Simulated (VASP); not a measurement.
# K7Cl8 (a cell with a defect) in VASP: a series of runs, part 3 of 3

VASP 6.6.1. The steps go on from the part before.

## 5. Single point, PBEsol

Contents of INCAR:

```
  PREC = Accurate
  ENCUT = 520
  EDIFF = 1E-7
  ISMEAR = -1
  SIGMA = 0.05
  LREAL = Auto
  LASPH = T
  NELM = 80
  ALGO = Normal
  ISIF = 2
  LWAVE = F
  LCHARG = T
  GGA = PS
  LELF = T
  LVHAR = T
  NBANDS = 72
```

Contents of KPOINTS:

```
regular mesh
0
Gamma
  1 1 1
```

Contents of POSCAR:

```
K7Cl8
1.0
    0.0000000000      6.2747260000      6.2747260000
    6.2747260000      0.0000000000      6.2747260000
    6.2747260000      6.2747260000      0.0000000000
K Cl
7 8
Direct
    0.0817964004     -0.0681543704      0.0326309069
   -0.0231324842      0.4466410167      0.1466757274
   -0.2804106506      1.1111242148      0.7768466703
    0.1556482307      0.0518827436      0.5421830372
    0.6177162158     -0.0287980702      0.3305004872
    0.5137754222      0.6564270695     -0.1598316803
    0.3449313962      0.5353779591      0.4725226249
    0.1404921904      0.5724632438      0.2649916506
    0.3550912024      0.1081162747      0.7032976420
    0.3386681745      0.9521610983      0.2017219557
    0.0369816945      0.7955964930      0.8342117249
    0.9076970054     -0.0336827457      0.4295087945
    0.6633038638      0.5532592180      0.5349317245
    0.6691845987      1.3327832960      0.1299897398
    1.0631221188      0.4515894399      0.7705993855
```

Potentials or basis: VASP PAW PBE potentials, release 64 (K_sv, Cl).

Command:

```bash
cat potpaw_PBE.64/K_sv/POTCAR potpaw_PBE.64/Cl/POTCAR > POTCAR
mpirun -np 1 vasp_gam > vasp.out
```

OUTCAR:

```text
PREC = Accurate
   ENCUT = 520
   EDIFF = 1E-7
   ISMEAR = -1
   LREAL = Auto
   LASPH = T
   NELM = 80
   ISIF = 2
   GGA = PS

 ion  position               nearest neighbor table
   1  0.082  0.932  0.033-   8 2.74  11 2.83   9 3.00  12 3.17   6 3.44   5 3.56   4 3.70
   2  0.977  0.447  0.147-   8 2.96  15 3.01  11 3.02
   3  0.720  0.111  0.777-  11 2.86   4 3.25
   4  0.156  0.052  0.542-  11 2.60  10 2.98   9 3.09   3 3.25   5 3.40   1 3.70
[... 291 lines left out ...]
  energy-cutoff  :      520.00
  volume of cell :      494.10
      direct lattice vectors                 reciprocal lattice vectors
     0.000000000  6.274726000  6.274726000    -0.079684754  0.079684754  0.079684754
     6.274726000  0.000000000  6.274726000     0.079684754 -0.079684754  0.079684754
     6.274726000  6.274726000  0.000000000     0.079684754  0.079684754 -0.079684754

 POSITION                                       TOTAL-FORCE (eV/Angst)
 -----------------------------------------------------------------------------------
      6.05183      0.71800      6.36033         1.137365      0.244582      0.672252
      3.72290      7.04993      8.93213        -0.130111     -0.120464     -0.325146
      5.57177      9.38973      5.21250         0.205087     -0.818915     -0.486014
      3.72760      4.37870      1.30220        -0.274029     -0.792936      1.292333
      8.16783      5.94980      9.97003         0.041573      0.223053     -0.007661
      9.39073      8.49563      7.34270         0.466463      0.573201     -0.065897
      6.32430      5.12930      5.52370        -0.519114     -0.208566      0.869999
      5.25480      2.54430      4.47360        -0.503644      0.304796     -0.282036
      5.09140      6.64110      2.90650        -0.577871      0.081216      0.029623
      7.24030      3.39080      8.09960        -0.085716      0.305573      0.562230
     10.22660      5.46650      5.22420         0.073126      0.537180     -0.914622
      8.75843      8.39060     11.75893         0.461711     -0.042136     -0.107979
      6.82810      7.51860      7.63360        -0.584012     -0.219336     -0.267676
      2.90377      5.01460      6.28707        -0.097851     -0.133626     -0.101712
      7.66890      5.23137      3.22967         0.387024      0.066378     -0.867694
 -----------------------------------------------------------------------------------
    total drift:                                0.001600     -0.002676     -0.002728

  FREE ENERGIE OF THE ION-ELECTRON SYSTEM (eV)
  ---------------------------------------------------
  free  energy   TOTEN  =       -46.1240042225 eV

  energy  without entropy=      -46.0216707676  energy(sigma->0) =      -46.07283750
```

OSZICAR:

```text
N       E                     dE             d eps       ncg     rms          rms(c)
DAV:   1     0.132383993177E+04    0.13238E+04   -0.60746E+04   144   0.154E+03
DAV:   2     0.902829422916E+02   -0.12336E+04   -0.12065E+04   192   0.418E+02
DAV:   3    -0.443092818254E+02   -0.13459E+03   -0.13390E+03   184   0.122E+02
[... 14 lines left out ...]
DAV:  18    -0.461240019207E+02   -0.12602E-04   -0.45129E-05   168   0.195E-02    0.182E-02
DAV:  19    -0.461240037172E+02   -0.17964E-05   -0.48819E-05   192   0.112E-02    0.110E-02
DAV:  20    -0.461240043695E+02   -0.65229E-06   -0.19265E-05   168   0.740E-03    0.819E-03
DAV:  21    -0.461240042155E+02    0.15391E-06   -0.68858E-06   160   0.445E-03    0.211E-03
DAV:  22    -0.461240042225E+02   -0.69831E-08   -0.25289E-07   128   0.152E-03
   1 F= -.46124004E+02 E0= -.46072837E+02  d E =-.102333E+00
```

Wall time 100 s (1 thread of Intel Xeon Platinum 8488C (Sapphire Rapids), shared host); peak memory 0.64 GiB.

Results:

```yaml
Free_energy: -46.1240 eV
Pressure: 1.0 GPa
Largest_force: 1.541 eV/Å
Band_gap_on_the_k_mesh: zero (an odd number of electrons rules out a gap without spin polarisation)
```

Forces on the atoms (eV/Å):
```
K    1.137  0.245  0.672
K   -0.130 -0.120 -0.325
K    0.205 -0.819 -0.486
K   -0.274 -0.793  1.292
K    0.042  0.223 -0.008
K    0.466  0.573 -0.066
K   -0.519 -0.209  0.870
Cl  -0.504  0.305 -0.282
Cl  -0.578  0.081  0.030
Cl  -0.086  0.306  0.562
Cl   0.073  0.537 -0.915
Cl   0.462 -0.042 -0.108
Cl  -0.584 -0.219 -0.268
Cl  -0.098 -0.134 -0.102
Cl   0.387  0.066 -0.868
```

Stress tensor (GPa, compression positive):
```
 0.20  0.07 -1.61
 0.07  1.19 -0.68
-1.61 -0.68  1.52
```

Levels at points of the mesh, in eV from the Fermi level:
| k point | band 56 | band 57 | band 58 | band 59 | band 60 | band 61 | band 62 | band 63 | band 64 | band 65 |
| --- | --- | --- | --- | --- | --- | --- | --- | --- | --- | --- |
| (0.00, 0.00, 0.00) | -0.40 | -0.29 | -0.18 | -0.15 | -0.02 | 3.66 | 5.56 | 5.67 | 5.83 | 6.01 |

Caveat: the k points lie up to 0.87 Å⁻¹ apart, too coarse for converged energies and pressures of a metal; the atoms stand as in a frame of molecular dynamics; the PAW data sets were made with another functional, which shifts forces and pressure a little; an odd number of electrons without spin polarisation forces a metal; a magnetic or distorted state may lie lower.

## 6. Molecular dynamics, PBEsol

Contents of INCAR:

```
SYSTEM = K7Cl8
PREC = Accurate
ENCUT = 520
EDIFF = 1E-5
ISMEAR = -1
SIGMA = 0.05
LREAL = Auto
LASPH = .True.
NELM = 80
ALGO = Normal
ISIF = 2
LWAVE = .False.
LCHARG = .False.
GGA = PS
IBRION = 0
NSW = 40
POTIM = 2.0
TEBEG = 1920.0
TEEND = 1920.0
ISYM = 0
NELMIN = 4
RANDOM_SEED = 979418 0 0
MDALGO = 2
SMASS = 0
```

Contents of KPOINTS:

```
regular mesh
0
Gamma
  1 1 1
  0 0 0
```

Contents of POSCAR:

```
K7Cl8
1.0
    0.0000000000      6.2747260000      6.2747260000
    6.2747260000      0.0000000000      6.2747260000
    6.2747260000      6.2747260000      0.0000000000
K Cl
7 8
Direct
   -0.0473950700      0.1446137500     -0.1047442800
   -0.0628889600      0.4141310400      0.2814302300
   -0.0686387100      0.7422693100      0.5125918000
    0.5292616700      0.1222021300      0.0079914200
    0.4769467100      0.0497452900      0.5565205300
    0.5044290700      0.5643104700      0.0009966600
    0.3789571900      0.5671110100      0.5341096400
    0.2194773400      0.4114608700      0.4078300800
    0.1942468300      0.3007281000      0.8740862400
    0.2332590400      0.9961386000      0.2133356100
    0.2475055600      0.8102247100      0.7674820400
    0.7352944400      0.2453667500      0.2131322900
    0.6444519800      0.4623241300      0.6768363200
    0.8494184800      0.7818131900      0.2420531000
    0.7196496000      0.8346642800      0.8633872600
```

Potentials or basis: VASP PAW PBE potentials, release 64 (K_sv, Cl).

Command:

```bash
cat potpaw_PBE.64/K_sv/POTCAR potpaw_PBE.64/Cl/POTCAR > POTCAR
mpirun -np 1 vasp_gam > vasp.out
```

It took 20 min on 1 thread of Intel Xeon Platinum 8488C (Sapphire Rapids), shared host; peak memory 0.79 GiB.

The path:
| step | potential energy change (eV) | largest force (eV/Å) | pressure (GPa) | volume (Å³) | temperature (K) |
| --- | --- | --- | --- | --- | --- |
| 1 | 0.0000 | 1.1778 | 0.93 | 494.10 | 1918 |
| 2 | 0.0213 | 1.1106 | 0.95 | 494.10 | 1908 |
| 3 | 0.0479 | 1.0452 | 0.94 | 494.10 | 1894 |
| 4 | 0.0798 | 1.0342 | 1.01 | 494.10 | 1877 |
| 5 | 0.1170 | 1.0493 | 1.04 | 494.10 | 1859 |
| 6 | 0.1592 | 1.0711 | 1.08 | 494.10 | 1839 |
| 7 | 0.2065 | 1.1059 | 1.13 | 494.10 | 1818 |
| 8 | 0.2588 | 1.1383 | 1.17 | 494.10 | 1797 |
| 9 | 0.3153 | 1.1598 | 1.21 | 494.10 | 1776 |
| 10 | 0.3759 | 1.1756 | 1.26 | 494.10 | 1755 |
| 11 | 0.4399 | 1.3086 | 1.30 | 494.10 | 1737 |
| 12 | 0.5071 | 1.4471 | 1.35 | 494.10 | 1721 |
| 13 | 0.5769 | 1.5724 | 1.40 | 494.10 | 1707 |
| 14 | 0.6483 | 1.6931 | 1.45 | 494.10 | 1697 |
| 15 | 0.7207 | 1.7978 | 1.50 | 494.10 | 1691 |
| 16 | 0.7936 | 1.8858 | 1.55 | 494.10 | 1690 |
| 17 | 0.8663 | 1.9522 | 1.60 | 494.10 | 1694 |
| 18 | 0.9381 | 1.9928 | 1.64 | 494.10 | 1704 |
| 19 | 1.0086 | 2.0056 | 1.68 | 494.10 | 1719 |
| 20 | 1.0779 | 1.9921 | 1.73 | 494.10 | 1740 |
| 21 | 1.1457 | 1.9503 | 1.77 | 494.10 | 1767 |
| 22 | 1.2124 | 1.8832 | 1.80 | 494.10 | 1798 |
| 23 | 1.2777 | 1.7959 | 1.84 | 494.10 | 1835 |
| 24 | 1.3419 | 1.8182 | 1.89 | 494.10 | 1876 |
| 25 | 1.4048 | 1.9779 | 1.93 | 494.10 | 1921 |
| 26 | 1.4665 | 2.1365 | 1.97 | 494.10 | 1968 |
| 27 | 1.5266 | 2.2927 | 2.00 | 494.10 | 2016 |
| 28 | 1.5850 | 2.4440 | 2.04 | 494.10 | 2065 |
| 29 | 1.6405 | 2.5854 | 2.10 | 494.10 | 2114 |
| 30 | 1.6924 | 2.7093 | 2.13 | 494.10 | 2161 |
| 31 | 1.7400 | 2.8135 | 2.18 | 494.10 | 2205 |
| 32 | 1.7833 | 2.8898 | 2.22 | 494.10 | 2245 |
| 33 | 1.8215 | 2.9350 | 2.26 | 494.10 | 2279 |
| 34 | 1.8551 | 2.9447 | 2.31 | 494.10 | 2306 |
| 35 | 1.8852 | 2.9106 | 2.36 | 494.10 | 2323 |
| 36 | 1.9130 | 2.8410 | 2.41 | 494.10 | 2330 |
| 37 | 1.9400 | 2.7212 | 2.47 | 494.10 | 2325 |
| 38 | 1.9679 | 2.5710 | 2.53 | 494.10 | 2307 |
| 39 | 1.9976 | 2.3919 | 2.60 | 494.10 | 2277 |
| 40 | 2.0299 | 2.5902 | 2.67 | 494.10 | 2236 |

Caveat: the k points lie up to 0.87 Å⁻¹ apart, too coarse for converged energies, forces and pressures; the PAW data sets were made with another functional, which shifts forces and pressure a little.

## 7. Overview

| task | cell | gap on the mesh (eV) | pressure (GPa) | largest force (eV/Å) |
| --- | --- | --- | --- | --- |
| single point | as given, atomic positions A | none | 0.9 | 1.18 |
| single point | as given, atomic positions B | none | 1.8 | 2.15 |
| single point | as given, atomic positions C | none | 1.6 | 1.97 |
| single point | as given, atomic positions D | none | 1.0 | 1.54 |
| molecular dynamics | as given, atomic positions A | - | - | - |

Alike in all rows: level PBEsol; potentials or basis VASP PAW PBE potentials, release 64 (K_sv, Cl); no spin polarisation; k mesh 1 × 1 × 1; cutoff (eV) 520; smearing fermi-dirac 0.05 eV.

Caveats: all runs use coarse meshes; the PAW data sets were made with another functional, which shifts forces and pressure a little; an odd number of electrons without spin polarisation forces a metal (at least some runs); a magnetic or distorted state may lie lower (at least some runs); the atoms stand as in a frame of molecular dynamics (at least some runs).

Total energies depend on the potentials used, so only differences within one code and one set of settings carry meaning.
